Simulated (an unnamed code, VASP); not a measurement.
# One calculation of BaTiO3, two programs

INCAR

```
ALGO = Normal ; EDIFF = 1E-8
ENCUT = 520 ; GGA = PS
ISIF = 2 ; ISMEAR = -1
LASPH = True ; LCHARG = False
LEFG = True ; LREAL = False
LWAVE = False ; NBANDS = 28
NELM = 60 ; PREC = Accurate
SIGMA = 0.03
```

File KPOINTS:

```
k-points
0
Gamma
  7 7 7
```

POSCAR

```
BaTiO3
1.0
    3.9998000000     -0.0599970000     -0.0599970000
   -0.0599970000      3.9998000000     -0.0599970000
   -0.0602700000     -0.0602700000      4.0180000000
Ba Ti O
1 1 3
Direct
    0.0000000000      0.0000000000      0.0000000000
    0.5000000000      0.5000000000      0.5000000000
    0.5000000000      0.5000000000      0.0000000000
    0.5000000000      0.0000000000      0.5000000000
    0.0000000000      0.5000000000      0.5000000000
```

Input for the unnamed code:

```yaml
crystal:
  lattice:
    - [3.9998, -0.059997, -0.059997]
    - [-0.059997, 3.9998, -0.059997]
    - [-0.06027, -0.06027, 4.018]
  atoms:
    - { symbol: Ba, position: [0.0, 0.0, 0.0] }
    - { symbol: Ti, position: [0.5, 0.5, 0.5] }
    - { symbol: O, position: [0.5, 0.5, 0.0] }
    - { symbol: O, position: [0.5, 0.0, 0.5] }
    - { symbol: O, position: [0.0, 0.5, 0.5] }
kpoints:
  mp_grid: { grid: [7, 7, 7] }
scf:
  occupations: { method: fermi_dirac, width: 0.03 }
hamiltonian:
  xc: pbesol
  pseudopotentials: { kind: all_electron, datasets: crystal }
output:
  forces: true
  stress: true
  eigenvalues: true
  efg: { contact_densities: true }
```

Change from the starting cell: equal xy, yz and zx shear strains of -3 %, crystal datasets.

Alike in both runs: task electric field gradients; functional PBEsol; k mesh 7 × 7 × 7; occupations fermi-dirac, width 0.03 eV; no spin polarisation.

|  | VASP | unnamed code |
| --- | --- | --- |
| version | VASP 6.6.1 | unnamed code |
| potentials or method | VASP PAW PBE potentials, release 64 (Ba_sv, Ti_sv, O), cutoff 520 eV | all-electron PAW with datasets made for the crystal, scalar-relativistic |

|  | VASP | unnamed code | unnamed code less VASP |
| --- | --- | --- | --- |
| gap on the k mesh at the Fermi level (eV) | 1.55 | 1.58 | +0.026 |
| pressure (GPa) | -2.5 | -4.3 | -1.81 |
| traceless stress, the component that is largest in VASP (GPa) | 3.76 | 3.64 | -0.111 |
| size of Vzz on the site where it differs most (V/Å²) | 35.2 | 32.6 | -2.68 |

VASP's potentials were made for PBE, not for PBEsol. The unnamed code ran all-electron here, and VASP with PAW potentials.

Spin-orbit coupling is off throughout.

Cost of the runs:

- unnamed code: 35 s of wall time on 2 threads of an Intel Xeon Platinum 8488C (Sapphire Rapids), started by `dft run input.yaml --threads 2 --pin off --max-ram 8192MiB --backend cpu --events-out ev --progress --plain --runs-dir out`.

Each run was timed once on a shared host, so it is rough. A run may also have computed things that aren't shown. The unnamed code was a development build. These times show the scale of the cost.
